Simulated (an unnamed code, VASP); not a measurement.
# HC20 in VASP and in the unnamed code

```xyz
42
Lattice="7.2016 0.0000 0.0000 -3.3194 7.7908 0.0000 0.0000 0.0000 22.7917" Properties=species:S:1:pos:R:3 pbc="T T T"
C     1.2478    1.2988    4.0000
C    -0.4119    5.1941    4.0000
C     4.8486    1.2988    4.0000
C     3.1889    5.1941    4.0000
C     0.6932    2.5966    4.0000
C    -0.9665    6.4920    4.0000
C     4.2940    2.5966    4.0000
C     2.6343    6.4920    4.0000
C     0.4180    3.2465    5.2223
C    -1.2417    7.1418    5.2223
C     4.0188    3.2465    5.2223
C     2.3591    7.1418    5.2223
C     1.5231    0.6489    5.2223
C    -0.1366    4.5443    5.2223
C     5.1239    0.6489    5.2223
C     3.4642    4.5443    5.2223
C     1.2442    1.3061    6.4438
C    -0.4155    5.2015    6.4438
C     4.8450    1.3061    6.4438
C     3.1853    5.2015    6.4438
C     0.6969    2.5893    6.4438
C    -0.9628    6.4846    6.4438
C     4.2976    2.5893    6.4438
C     2.6379    6.4846    6.4438
C     0.4122    3.2592    7.6703
C    -1.2475    7.1546    7.6703
C     4.0130    3.2592    7.6703
C     2.3533    7.1546    7.6703
C     1.5289    0.6362    7.6703
C    -0.1308    4.5316    7.6703
C     5.1296    0.6362    7.6703
C     3.4699    4.5316    7.6703
C     1.2137    1.3803    8.7917
C    -0.4460    5.2757    8.7917
C     4.8144    1.3803    8.7917
C     3.1547    5.2757    8.7917
C     0.7274    2.5151    8.7917
C    -0.9323    6.4105    8.7917
C     4.3282    2.5151    8.7917
C     2.6685    6.4105    8.7917
H     6.2560    2.2161    9.5617
H     6.0012    2.8141    9.5617
```

Alike in both runs: task single point; functional LDA; k mesh 4 × 4 × 1; occupations gaussian, width 0.05 eV; no spin polarisation.

|  | VASP | unnamed code |
| --- | --- | --- |
| version | VASP 6.6.1 | unnamed code |
| potentials or method | VASP PAW LDA potentials, release 64 (C, H) | scalar-relativistic, plane waves, PAW |
| plane-wave cutoff (eV) | 520 | 420 |
| valence electrons in the cell | 162 | 162 |

|  | VASP | unnamed code | unnamed code less VASP |
| --- | --- | --- | --- |
| gap on the k mesh at the Fermi level (eV) | 0.03 | 0.03 | +0.001 |
| least direct gap on the mesh (eV) | 0.06 | 0.06 | +0.001 |
| rms of the force components (eV/Å) | 1.946 | 1.951 | +0.0050 |

The unnamed code warns that its potentials were made for another functional, while VASP's fit it. LDA's correlation is that of Perdew and Zunger in VASP and of Perdew and Wang (1992) in the unnamed code. Atom by atom the forces differ by 0.030 eV/Å (rms over components).

Time and hardware:

|  | VASP | unnamed code |
| --- | --- | --- |
| wall time | not given | 88 s |
| run on | 1 MPI rank | 4 threads |
| processor | AMD EPYC 7R13 (Zen 3) | Arm Neoverse N1 |
| GPUs | 1 NVIDIA H100 GPU | none |
| launch command | `mpirun -np 1 vasp_std > vasp.out` | `dft run input.yaml --threads 4 --pin off --max-ram 12288MiB --backend cpu --events-out ev --progress --plain --runs-dir out` |

Each run was timed once on a host shared with other jobs, which can slow it. A time includes anything else that the run computed. The unnamed code was a development build. These times show the scale of the cost.
